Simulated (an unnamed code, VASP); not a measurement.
**Zr4C: VASP beside the unnamed code**

INCAR

```
ALGO = Normal
EDIFF = 1E-7
EDIFFG = -0.04
ENCUT = 600
GGA = PE
IBRION = 2
ISIF = 3
ISMEAR = 0
LASPH = True
LCHARG = False
LREAL = False
LWAVE = False
NELM = 100
NSW = 90
PREC = Accurate
SIGMA = 0.1
```

KPOINTS

```
k-points
0
Gamma
  4 4 4
```

POSCAR

```
Zr4C
1.0
    0.0000000000      3.2649283000      3.2649283000
    3.2649283000      0.0000000000      3.2649283000
    3.2649283000      3.2649283000      0.0000000000
Zr C
4 1
Direct
    0.3662690900      0.3662690900      0.3662690900
    0.3662690900      0.3662690900      0.9011927400
    0.3662690900      0.9011927400      0.3662690900
    0.9011927400      0.3662690900      0.3662690900
    0.0000000000      0.0000000000      0.0000000000
```

Input for the unnamed code:

```yaml
crystal:
  lattice:
    - [0.0, 3.2649283, 3.2649283]
    - [3.2649283, 0.0, 3.2649283]
    - [3.2649283, 3.2649283, 0.0]
  atoms:
    - { symbol: Zr, position: [0.36626909, 0.36626909, 0.36626909] }
    - { symbol: Zr, position: [0.36626909, 0.36626909, 0.90119274] }
    - { symbol: Zr, position: [0.36626909, 0.90119274, 0.36626909] }
    - { symbol: Zr, position: [0.90119274, 0.36626909, 0.36626909] }
    - { symbol: C, position: [0.0, 0.0, 0.0] }
basis:
  ecutwfc: 420
kpoints:
  mp_grid: { grid: [4, 4, 4] }
hamiltonian:
  xc: pbe
scf:
  occupations: { method: gaussian, width: 0.1 }
  lower_state_search: "off"
output:
  forces: true
  stress: true
  eigenvalues: true
relax:
  adjacent_minimum: "off"
  f_tol: 0.04
  max_steps: 70
  cell: { stress_tol: 0.4 }
```

Alike in both runs: task relaxation of cell and atoms; functional PBE; k mesh 4 × 4 × 4; occupations gaussian, width 0.1 eV; no spin polarisation.

|  | VASP | unnamed code |
| --- | --- | --- |
| version | VASP 6.6.1 | unnamed code |
| potentials or method | VASP PAW PBE potentials, release 64 (Zr_sv, C), cutoff 600 eV | scalar-relativistic, plane waves, PAW |
| valence electrons in the cell | 52 | 52 |

VASP gave:

- gap on the k mesh at the Fermi level, each at its own relaxed structure (eV): none
- relaxed volume (Å³/atom): 24.23
- relaxed length of the cell vector where the two differ most in proportion (Å): 5.554

Task: What did the unnamed code give for the same quantities?

Result: gap on the k mesh at the Fermi level, each at its own relaxed structure (eV): none; relaxed volume (Å³/atom): 24.19; relaxed length of the cell vector where the two differ most in proportion (Å): 5.551.

A gap of «none» marks a metal or a gap that the smearing closes.

The k mesh is coarse, so the values compare programs but aren't converged. Noted on VASP's run: the volume moved by over 15 %.

Run times:

|  | VASP | unnamed code |
| --- | --- | --- |
| wall time | not given | 28 s |
| run on | 1 core | 1 thread |
| processor | AMD EPYC 7R13 (Zen 3) | Intel Xeon Platinum 8259CL (Skylake/Cascade Lake) |
| launch command | `mpirun -np 1 vasp_std > vasp.out` | `dft run input.yaml --threads 1 --pin off --max-ram 2560MiB --backend cpu --events-out ev --progress --plain --runs-dir out` |

Each time is that of a single run on a host shared with other jobs, which can slow it. The unnamed code's time covers its whole relaxation, of 9 steps. The unnamed code was a development build.
